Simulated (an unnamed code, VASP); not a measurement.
## Ti3Pt in VASP and in the unnamed code

File INCAR:

```
SYSTEM = Ti3Pt
  PREC = Accurate
  ENCUT = 600
  EDIFF = 1E-7
  ISMEAR = 0
  SIGMA = 0.1
  LREAL = .FALSE.
  LASPH = .TRUE.
  NELM = 100
  ALGO = Normal
  ISIF = 3
  LWAVE = .FALSE.
  LCHARG = .FALSE.
  GGA = PE
  IBRION = 2
  NSW = 100
  EDIFFG = -0.01
```

KPOINTS

```
regular mesh
0
G
  16 16 6
  0 0 0
```

File POSCAR:

```
Ti3Pt
1.0
    2.8714424955      0.0000000000      0.0000000000
    0.0000000000      2.8714424955      0.0000000000
    0.0000000000      0.0000000000      7.9883042911
Ti Pt
3 1
Direct
    0.5000000000      0.5000000000      0.7598246183
    0.0000000000      0.0000000000      0.5000000000
    0.5000000000      0.5000000000      0.2401753817
    0.0000000000      0.0000000000      0.0000000000
```

Input for the unnamed code:

```yaml
crystal:
  lattice:
    - [2.8714424955, 0.0, 0.0]
    - [0.0, 2.8714424955, 0.0]
    - [0.0, 0.0, 7.9883042911]
  atoms:
    - { symbol: Ti, position: [0.5, 0.5, 0.7598246183] }
    - { symbol: Ti, position: [0.0, 0.0, 0.5] }
    - { symbol: Ti, position: [0.5, 0.5, 0.2401753817] }
    - { symbol: Pt, position: [0.0, 0.0, 0.0] }
basis:
  ecutwfc: 420
kpoints:
  mp_grid: { grid: [16, 16, 6] }
hamiltonian:
  xc: pbe
scf:
  occupations: { method: gaussian, width: 0.1 }
output:
  forces: true
  stress: true
  eigenvalues: true
relax:
  adjacent_minimum: "off"
  f_tol: 0.01
  max_steps: 80
  cell: { stress_tol: 0.05 }
```

Change from the starting cell: species swapped into the TlIn3 type (P4/mmm, No. 123).

Alike in both runs: task relaxation of cell and atoms; functional PBE; k mesh 16 × 16 × 6; occupations gaussian, width 0.1 eV; no spin polarisation.

|  | VASP | unnamed code |
| --- | --- | --- |
| version | VASP 6.6.1 | unnamed code |
| potentials or method | VASP PAW PBE potentials, release 64 (Ti_sv, Pt), cutoff 600 eV | scalar-relativistic, plane waves, PAW |
| valence electrons in the cell | 46 | 54 |

|  | VASP | unnamed code | unnamed code less VASP |
| --- | --- | --- | --- |
| gap on the k mesh at the Fermi level, each at its own relaxed structure (eV) | none | none | - |
| relaxed volume (Å³/atom) | 16.47 | 16.36 | -0.116 |
| relaxed length of the cell vector where the two differ most (Å) | 7.724 | 6.555 | -1.1688 |

A gap of «none» marks a metal or a gap that the smearing closes. VASP's potentials hold 46 valence electrons a cell and the unnamed code's 54, so a difference there can come from the potentials and not from the codes.

Spin-orbit coupling is off throughout.

How long it took:

|  | VASP | unnamed code |
| --- | --- | --- |
| wall time | not given | 182 s |
| run on | 1 core | 1 thread |
| processor | Intel Xeon Platinum 8488C (Sapphire Rapids) | Intel Xeon 6975P-C (Granite Rapids) |
| launch command | `mpirun -np 1 vasp_std > vasp.out` | `dft run input.yaml --threads 1 --pin off --max-ram 2560MiB --backend cpu --events-out ev --progress --plain --runs-dir out` |

Each run was timed once on a shared host, so it is rough. The unnamed code's time covers its whole relaxation, of 16 steps. The unnamed code was a development build.
